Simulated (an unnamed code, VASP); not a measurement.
**Two plane-wave programs on BaRu3**

```xyz
4
Lattice="4.1571 0.0000 0.0000 0.0000 4.1571 0.0000 0.0000 0.0000 4.1571" Properties=species:S:1:pos:R:3 pbc="T T T"
Ba    0.0000    0.0000    0.0000
Ru    0.0000    2.0785    2.0785
Ru    2.0785    2.0785    0.0000
Ru    2.0785    0.0000    2.0785
```

Alike in both runs: task single point; functional PBEsol; k mesh 8 × 8 × 8; occupations gaussian, width 0.05 eV; no spin polarisation.

```csv
,VASP,unnamed code
version,VASP 6.6.1,unnamed code
potentials or method,"VASP PAW PBE potentials, release 64 (Ba_sv, Ru_sv)","scalar-relativistic, plane waves, PAW"
plane-wave cutoff (eV),560,420
valence electrons in the cell,58,58
```

```tsv
	VASP	unnamed code	unnamed code less VASP
gap on the k mesh at the Fermi level (eV)	none	none	-
pressure (GPa)	-3.2	-7.4	-4.21
```

VASP's potentials were made for PBE, not for PBEsol. A gap of «none» marks a metal or a gap that the smearing closes. One of these differences is far larger than is usual between the two programs; its cause wasn't traced. The functional is the same, so the differences come from potentials, cutoffs and numerics.

Spin-orbit coupling is off throughout.
